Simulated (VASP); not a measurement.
# Hf (P-1) in VASP: further runs

Runs on Hf. Level: PBEsol. Tasks: single point.

Program: VASP 6.6.1. These are calculated values, not measurements. Logs are shortened: lines on timing, memory, paths and dates and some standing lists are left out, and cuts for length are marked.

## (1) The cell of the first run

The typed cell holds 2 atoms: a = 3.197 Å, b = 3.224 Å, c = 5.058 Å, α = 90.41°, β = 91.14°, γ = 120.85°.

## (2) Single point, PBEsol (equal xy, yz and zx shear strains of -2 %)

Input file INCAR:

```
  ALGO = Normal
  EDIFF = 1E-7
  ENCUT = 520
  GGA = PS
  ISIF = 2
  ISMEAR = -1
  LASPH = T
  LCHARG = T
  LELF = T
  LREAL = F
  LVHAR = T
  LWAVE = F
  NBANDS = 17
  NELM = 60
  PREC = Accurate
  SIGMA = 0.05
```

Input file KPOINTS:

```
k-points
0
Gamma
  13 13 7
```

Input file POSCAR:

```
Hf
1.0
    3.1966985242     -0.0319669852     -0.0319669852
   -1.6260334834      2.7844056228     -0.0117007287
   -0.0505780000     -0.0505780000      5.0578000000
Hf
2
Direct
    0.3333333333      0.6666666667      0.2500000000
    0.6666666667      0.3333333333      0.7500000000
```

Potentials or basis: VASP PAW PBE potentials, release 64 (Hf_pv).

Launch:

```console
> cat potpaw_PBE.64/Hf_pv/POTCAR > POTCAR
> mpirun -np 1 vasp_std > vasp.out
```

OUTCAR:

```text
EDIFF = 1E-7
   ENCUT = 520
   GGA = PS
   ISIF = 2
   ISMEAR = -1
   LASPH = T
   LREAL = F
   NELM = 60
   PREC = Accurate

 ion  position               nearest neighbor table
   1  0.333  0.667  0.250-   2 3.08   2 3.10   2 3.13   2 3.15   2 3.16   2 3.16
   2  0.667  0.333  0.750-   1 3.08   1 3.10   1 3.13   1 3.15   1 3.16   1 3.16

  LATTYP: Found a triclinic cell.
 ALAT       =     3.1693554539
 B/A-ratio  =     1.0087281861
 C/A-ratio  =     1.5960045594
 COS(alpha) =     0.0198960208
 COS(beta)  =     0.0274156886
 COS(gamma) =     0.4869832429

  Lattice vectors:

 A1 = (   1.5706650408,   2.7524386376,  -0.0436677139)
 A2 = (   3.1966985242,  -0.0319669852,  -0.0319669852)
 A3 = (   0.0505780000,   0.0505780000,  -5.0578000000)

Analysis of symmetry for initial positions (statically):
=====================================================================
 Subroutine PRICEL returns:
 Original cell was already a primitive cell.

 Routine SETGRP: Setting up the symmetry group for a
 triclinic supercell.

 Subroutine GETGRP returns: Found  2 space group operations
 (whereof  2 operations were pure point group operations)
 out of a pool of  2 trial point group operations.

The static configuration has the point symmetry S_2 .

Analysis of symmetry for dynamics (positions and initial velocities):
=====================================================================
 Subroutine PRICEL returns:
 Original cell was already a primitive cell.

 Routine SETGRP: Setting up the symmetry group for a
 triclinic supercell.

 Subroutine GETGRP returns: Found  2 space group operations
 (whereof  2 operations were pure point group operations)
 out of a pool of  2 trial point group operations.

The dynamic configuration has the point symmetry S_2 .

 Subroutine INISYM returns: Found  2 space group operations
 (whereof  2 operations are pure point group operations),
 and found     1 'primitive' translations

----------------------------------------------------------------------------------------

                                     Primitive cell

  volume of cell :      44.7471

  direct lattice vectors                    reciprocal lattice vectors
[... 79 lines left out ...]
   ISTART =      0    job   : 0-new  1-cont  2-samecut
   ICHARG =      2    charge: 1-file 2-atom 10-const
   ISPIN  =      1    spin polarized calculation?
   LNONCOLLINEAR =      F non collinear calculations
   LSORBIT =      F    spin-orbit coupling
   LASPH  =      T    aspherical Exc in radial PAW
   ENCUT  =  520.0 eV  38.22 Ry    6.18 a.u.   5.94  6.00  9.41*2*pi/ulx,y,z
   NELM   =     60;   NELMIN=  2; NELMDL= -5     # of ELM steps
   EDIFF  = 0.1E-06   stopping-criterion for ELM
   LREAL  =      F    real-space projection
   EDIFFG = 0.1E-05   stopping-criterion for IOM
   NSW    =      0    number of steps for IOM
   IBRION =     -1    ionic relax: 0-MD 1-quasi-New 2-CG
   NFREE  =      0    steps in history (QN), initial steepest desc. (CG)
   ISIF   =      2    stress and relaxation
   ISYM   =      2    0-nonsym 1-usesym 2-fastsym
   POTIM  = 0.5000    time-step for ionic-motion
   TEBEG  =    0.0;   TEEND  =   0.0 temperature during run
   PSTRESS=    0.0 pullay stress
   NELECT =      20.0000    total number of electrons
   NUPDOWN=      -1.0000    fix difference up-down
   EMIN   =  10.00;   EMAX   =-10.00  energy-range for DOS
   EFERMI =   0.00;   METHOD = LEGACY
   ISMEAR =    -1;   SIGMA  =   0.05  broadening in eV -4-tet -1-fermi 0-gaus
   EFERMI_NEDOS =   21; number of points for ismear=-14 and -15
   IALGO  =     38    algorithm
   IMIX   =      4    mixing-type and parameters
     AMIX     =   0.40;   BMIX     =  1.00
     AMIX_MAG =   1.60;   BMIX_MAG =  1.00
  volume/ion in A,a.u.               =      22.37       150.98
  Fermi-wavevector in a.u.,A,eV,Ry     =   1.251690  2.365351 21.316616  1.566727
  Thomas-Fermi vector in A             =   2.385625
   LORBIT       =      0    0 simple, 1 ext, 2 COOP (PROOUT), +10 PAW based schemes
   GGA     = PS    functional components
   LHFCALC =     F    Hartree Fock is set to
   AEXX    =    0.0000 exact exchange contribution
   IVDW    =     0    specifies the selected vdW correction
   LEPSILON=     F    determine dielectric tensor
   LRPA    =     F    only Hartree local field effects (RPA)
 non-spin polarized calculation
  energy-cutoff  :      520.00
  volume of cell :       44.75
 maximum number of plane-waves:      1222
   NGX = 11   NGY = 11   NGZ = 19

 number of electron      20.0000003 magnetization

 Free energy of the ion-electron system (eV)
  ---------------------------------------------------
  ext. energy  EPLUGINS =         0.00000000
  ---------------------------------------------------
  free energy    TOTEN  =       -20.98095847 eV

  energy without entropy =      -20.96760040  energy(sigma->0) =      -20.97427944

 E-fermi :   4.7546     XC(G=0): -11.3904

 val. band max:        4.7540279685   @ k =   0.0769  -0.1538   0.4286
 cond. band min:       4.7561888105   @ k =  -0.0000   0.0000   0.4286
 fundamental gap:      0.0021608421
 Fermi energy:         4.7545531313

 k-point     1 :       0.0000    0.0000    0.0000
  band No.  band energies     occupation
      1     -26.2745      2.00000
      2     -25.5352      2.00000
      3     -25.5126      2.00000
      4     -25.4069      2.00000
      5     -25.4045      2.00000
      6     -25.3770      2.00000
[... 457 lines left out ...]
      4     -25.6595      2.00000
      5     -25.5332      2.00000
      6     -25.5233      2.00000
[... 9 lines left out ...]
     16       9.9392      0.00000
     17      10.7608      0.00000

 [... further k-points ...]

------------------------ aborting loop because EDIFF is reached ----------------------------------------

  FORCE on cell =-STRESS in cart. coord.  units (eV):
  Direction    XX          YY          ZZ          XY          YZ          ZX
  --------------------------------------------------------------------------------------
  -------------------------------------------------------------------------------------
  Total       -1.1208103     -1.1122241     -1.1953160      0.3808521      0.2815667      0.2827103
  in kB      -40.1308369    -39.8234058    -42.7985287     13.6364871     10.0815514     10.1225003
  external PRESSURE =     -40.9175905 kB  Pullay stress =       0.0000000 kB

 VOLUME and BASIS-vectors are now :
 -----------------------------------------------------------------------------
  energy-cutoff  :      520.00
  volume of cell :       44.75
      direct lattice vectors                 reciprocal lattice vectors
     3.196698524 -0.031966985 -0.031966985     0.314710647  0.183805253  0.004985159
    -1.626033483  2.784405623 -0.011700729     0.003649390  0.361289577  0.003649390
    -0.050578000 -0.050578000  5.057800000     0.001997519  0.001997519  0.197754372

 POSITION                                       TOTAL-FORCE (eV/Angst)
 -----------------------------------------------------------------------------------
     -0.03110      1.83297      1.24599         0.052659      0.001254      0.007792
      1.55119      0.86889      3.76814        -0.052659     -0.001254     -0.007792
 -----------------------------------------------------------------------------------
    total drift:                               -0.000000      0.000000     -0.000000

  FREE ENERGIE OF THE ION-ELECTRON SYSTEM (eV)
  ---------------------------------------------------
  free  energy   TOTEN  =       -20.9809584673 eV

  energy  without entropy=      -20.9676004044  energy(sigma->0) =      -20.97427944
```

Run time: 5.5 min. Hardware: 1 thread of Intel Xeon 6975P-C, shared host; peak memory 0.46 GiB.

Results:

```
Free energy            : -20.9810 eV
Pressure               : -4.1 GPa
Largest force          : 0.053 eV/Å
Band gap on the k mesh : zero (bands 10 and 11 overlap by 1.42 eV)
```

Forces in eV/Å, atoms in the order of the input:
```
Hf   0.053  0.001  0.008
Hf  -0.053 -0.001 -0.008
```

Caveat: the cell differs from its parent crystal (equal xy, yz and zx shear strains of -2 %); the cell stands under tension; the PAW data sets were made with another functional, which shifts forces and pressure a little; spin-orbit coupling is left out, which moves the levels of the heavy elements.

## (3) Single point, PBEsol (equal xy, yz and zx shear strains of +1 %)

Input file INCAR:

```
PREC     = Accurate       # precision mode
ENCUT    = 520            # plane-wave cutoff, eV
EDIFF    = 1E-6           # SCF threshold, eV
ISMEAR   = -1             # smearing method
SIGMA    = 0.05           # smearing width, eV
LREAL    = False          # projectors in reciprocal space
LASPH    = True           # aspherical terms in the spheres
NELM     = 60             # most SCF steps
ALGO     = Normal         # electronic algorithm
ISIF     = 2              # what is computed and relaxed
LWAVE    = False          # write WAVECAR
LCHARG   = False          # write CHGCAR
GGA      = PS             # functional
NBANDS   = 17             # bands
```

Input file KPOINTS:

```
regular mesh
0
Gamma
  13 13 7
```

Input file POSCAR:

```
Hf
1.0
    3.1966985242      0.0159834926      0.0159834926
   -1.5845071514      2.7604303839      0.0058503643
    0.0252890000      0.0252890000      5.0578000000
Hf
2
Direct
    0.3333333333      0.6666666667      0.2500000000
    0.6666666667      0.3333333333      0.7500000000
```

Potentials or basis: VASP PAW PBE potentials, release 64 (Hf_pv).

Launch:

```console
> cat potpaw_PBE.64/Hf_pv/POTCAR > POTCAR
> mpirun -np 1 vasp_std > vasp.out
```

OUTCAR:

```text
PREC = Accurate
   ENCUT = 520
   EDIFF = 1E-6
   ISMEAR = -1
   LREAL = False
   LASPH = True
   NELM = 60
   ISIF = 2
   GGA = PS

 ion  position               nearest neighbor table
   1  0.333  0.667  0.250-   2 3.12   2 3.12   2 3.12   2 3.13   2 3.15   2 3.16
   2  0.667  0.333  0.750-   1 3.12   1 3.12   1 3.12   1 3.13   1 3.15   1 3.16

  LATTYP: Found a triclinic cell.
 ALAT       =     3.2106248229
 B/A-ratio  =     2.3241136989
 C/A-ratio  =     0.9956873247
 COS(alpha) =     0.0006435796
 COS(beta)  =     0.5064876926
 COS(gamma) =     0.6343136167

  Lattice vectors:

 A1 = (  -1.6121913728,  -2.7764138765,  -0.0218338569)
 A2 = (  -0.0023952214,  -5.5115552604,   5.0301157788)
 A3 = (  -3.1966985242,  -0.0159834926,  -0.0159834926)

Analysis of symmetry for initial positions (statically):
=====================================================================
 Subroutine PRICEL returns:
 Original cell was already a primitive cell.

 Routine SETGRP: Setting up the symmetry group for a
 triclinic supercell.

 Subroutine GETGRP returns: Found  2 space group operations
 (whereof  2 operations were pure point group operations)
 out of a pool of  2 trial point group operations.

The static configuration has the point symmetry S_2 .

Analysis of symmetry for dynamics (positions and initial velocities):
=====================================================================
 Subroutine PRICEL returns:
 Original cell was already a primitive cell.

 Routine SETGRP: Setting up the symmetry group for a
 triclinic supercell.

 Subroutine GETGRP returns: Found  2 space group operations
 (whereof  2 operations were pure point group operations)
 out of a pool of  2 trial point group operations.
[... 112 lines left out ...]
   NELECT =      20.0000    total number of electrons
   NUPDOWN=      -1.0000    fix difference up-down
   EMIN   =  10.00;   EMAX   =-10.00  energy-range for DOS
   EFERMI =   0.00;   METHOD = LEGACY
   ISMEAR =    -1;   SIGMA  =   0.05  broadening in eV -4-tet -1-fermi 0-gaus
   EFERMI_NEDOS =   21; number of points for ismear=-14 and -15
   IALGO  =     38    algorithm
   IMIX   =      4    mixing-type and parameters
     AMIX     =   0.40;   BMIX     =  1.00
     AMIX_MAG =   1.60;   BMIX_MAG =  1.00
  volume/ion in A,a.u.               =      22.38       151.02
  Fermi-wavevector in a.u.,A,eV,Ry     =   1.251595  2.365171 21.313386  1.566490
  Thomas-Fermi vector in A             =   2.385535
   LORBIT       =      0    0 simple, 1 ext, 2 COOP (PROOUT), +10 PAW based schemes
   GGA     = PS    functional components
   LHFCALC =     F    Hartree Fock is set to
   AEXX    =    0.0000 exact exchange contribution
   IVDW    =     0    specifies the selected vdW correction
   LEPSILON=     F    determine dielectric tensor
   LRPA    =     F    only Hartree local field effects (RPA)
 non-spin polarized calculation
  energy-cutoff  :      520.00
  volume of cell :       44.76
 maximum number of plane-waves:      1225
   NGX = 11   NGY = 11   NGZ = 19

 number of electron      20.0000003 magnetization

 Free energy of the ion-electron system (eV)
  ---------------------------------------------------
  ext. energy  EPLUGINS =         0.00000000
  ---------------------------------------------------
  free energy    TOTEN  =       -20.98787385 eV

  energy without entropy =      -20.97460496  energy(sigma->0) =      -20.98123941

 E-fermi :   4.7572     XC(G=0): -11.3897

 val. band max:        4.7566874767   @ k =  -0.2308  -0.3077   0.2857
 cond. band min:       4.7580738599   @ k =   0.0000  -0.0000   0.4286
 fundamental gap:      0.0013863832
 Fermi energy:         4.7572383996

 k-point     1 :       0.0000    0.0000    0.0000
  band No.  band energies     occupation
      1     -26.2754      2.00000
      2     -25.5324      2.00000
      3     -25.5220      2.00000
      4     -25.4091      2.00000
      5     -25.3971      2.00000
      6     -25.3931      2.00000
[... 457 lines left out ...]
      4     -25.6569      2.00000
      5     -25.5355      2.00000
      6     -25.5182      2.00000
[... 9 lines left out ...]
     16       9.9086      0.00000
     17      10.7727      0.00000

 [... further k-points ...]

------------------------ aborting loop because EDIFF is reached ----------------------------------------

  FORCE on cell =-STRESS in cart. coord.  units (eV):
  Direction    XX          YY          ZZ          XY          YZ          ZX
  --------------------------------------------------------------------------------------
  -------------------------------------------------------------------------------------
  Total       -1.1134735     -1.1110438     -1.1991484     -0.1826046     -0.1325742     -0.1324757
  in kB      -39.8590813    -39.7721059    -42.9259920     -6.5367089     -4.7457673     -4.7422407
  external PRESSURE =     -40.8523931 kB  Pullay stress =       0.0000000 kB

 VOLUME and BASIS-vectors are now :
 -----------------------------------------------------------------------------
  energy-cutoff  :      520.00
  volume of cell :       44.76
      direct lattice vectors                 reciprocal lattice vectors
     3.196698524  0.015983493  0.015983493     0.311939713  0.179060871 -0.002455003
    -1.584507151  2.760430384  0.005850364    -0.001797187  0.361234561 -0.001797187
     0.025289000  0.025289000  5.057800000    -0.000983703 -0.000983703  0.197724258

 POSITION                                       TOTAL-FORCE (eV/Angst)
 -----------------------------------------------------------------------------------
      0.01555      1.85194      1.27368        -0.024247      0.000291      0.001605
      1.62193      0.94977      3.80596         0.024247     -0.000291     -0.001605
 -----------------------------------------------------------------------------------
    total drift:                               -0.000000      0.000000     -0.000000

  FREE ENERGIE OF THE ION-ELECTRON SYSTEM (eV)
  ---------------------------------------------------
  free  energy   TOTEN  =       -20.9878738454 eV

  energy  without entropy=      -20.9746049649  energy(sigma->0) =      -20.98123941
```

OSZICAR:

```text
N       E                     dE             d eps       ncg     rms          rms(c)
DAV:   1     0.489613878293E+02    0.48961E+02   -0.11381E+04 20192   0.112E+03
DAV:   2    -0.199288309750E+02   -0.68890E+02   -0.67155E+02 26205   0.248E+02
DAV:   3    -0.217722081037E+02   -0.18434E+01   -0.18295E+01 25903   0.271E+01
DAV:   4    -0.217870760446E+02   -0.14868E-01   -0.14858E-01 25773   0.293E+00
DAV:   5    -0.217872293575E+02   -0.15331E-03   -0.15328E-03 26302   0.261E-01    0.653E+01
DAV:   6    -0.212019036925E+02    0.58533E+00   -0.53770E-01 24140   0.456E+00    0.386E+01
DAV:   7    -0.209990907609E+02    0.20281E+00   -0.88029E-01 24828   0.560E+00    0.185E+00
DAV:   8    -0.209877793349E+02    0.11311E-01   -0.56309E-02 24034   0.153E+00    0.373E-01
DAV:   9    -0.209878840883E+02   -0.10475E-03   -0.12362E-03 27316   0.247E-01    0.190E-01
DAV:  10    -0.209878733836E+02    0.10705E-04   -0.57995E-05 24161   0.511E-02    0.221E-01
DAV:  11    -0.209878738454E+02   -0.46184E-06   -0.58345E-06 25992   0.163E-02
   1 F= -.20987874E+02 E0= -.20981239E+02  d E =-.132689E-01
```

It took 3.8 min on 1 thread of Intel Xeon 6975P-C, shared host; peak memory 0.46 GiB.

What came out:

```
Free energy            : -20.9879 eV
Pressure               : -4.1 GPa
Largest force          : 0.024 eV/Å
Band gap on the k mesh : zero (bands 10 and 11 overlap by 1.51 eV)
```

Forces on the atoms (eV/Å):
```
Hf  -0.024  0.000  0.002
Hf   0.024  0.000 -0.002
```

Caveat: the cell differs from its parent crystal (equal xy, yz and zx shear strains of +1 %); the cell stands under tension; the PAW data sets were made with another functional, which shifts forces and pressure a little; spin-orbit coupling is left out, which moves the levels of the heavy elements.
